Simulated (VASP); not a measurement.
LiCl, 2 atoms in the cell. Symmetry: Fm-3m, No. 225, cubic system. The conventional cell has a = 5.112 Å, b = 5.112 Å, c = 5.112 Å, α = 90.00°, β = 90.00°, γ = 90.00°. Li (site symmetry m-3m) has 6 Cl at 2.56 Å within 3.4 Å. Cl (site symmetry m-3m) has 6 Li at 2.56 Å within 3.4 Å. 

```yaml
Program: VASP 6.6.1
Task: G0W0 quasiparticle levels
Functional: PBE
Potentials_or_basis: VASP PAW PBE potentials, release 64 (Li_GW, Cl_GW)
Cutoff: 500 eV
k_mesh: 6 × 6 × 6
Occupations: gaussian, width 0.01 eV
Spin: no spin polarisation
Dipole_correction: no
GW_scheme: G0W0
GW_iterations: 1
Cutoff_of_the_response_function: 150
Frequency_points: 48
Empty_bands: 44
Further_INCAR_settings: ALGO = EVGW0; EDIFF = 1e-08; NBANDS = 48
```

Potentials or basis: VASP PAW PBE potentials, release 64 (Li_GW, Cl_GW).

Launch:

```sh
$ cat potpaw_PBE.64/Li_GW/POTCAR potpaw_PBE.64/Cl_GW/POTCAR > POTCAR
$ cp INCAR.step1 INCAR
$ mpirun -np 1 vasp_std > vasp.out
$ cp INCAR.step2 INCAR
$ mpirun -np 1 vasp_std > vasp.out
$ cp INCAR.step3 INCAR
$ mpirun -np 1 vasp_std > vasp.out
```

Hardware: 1 thread of AMD EPYC 7R13 (shared host).

Q: Estimate the wall time of this run.

A: It took 9.8 min on 1 thread of AMD EPYC 7R13, with other jobs on the host, peak memory 0.36 GiB. Counts: k points 16.
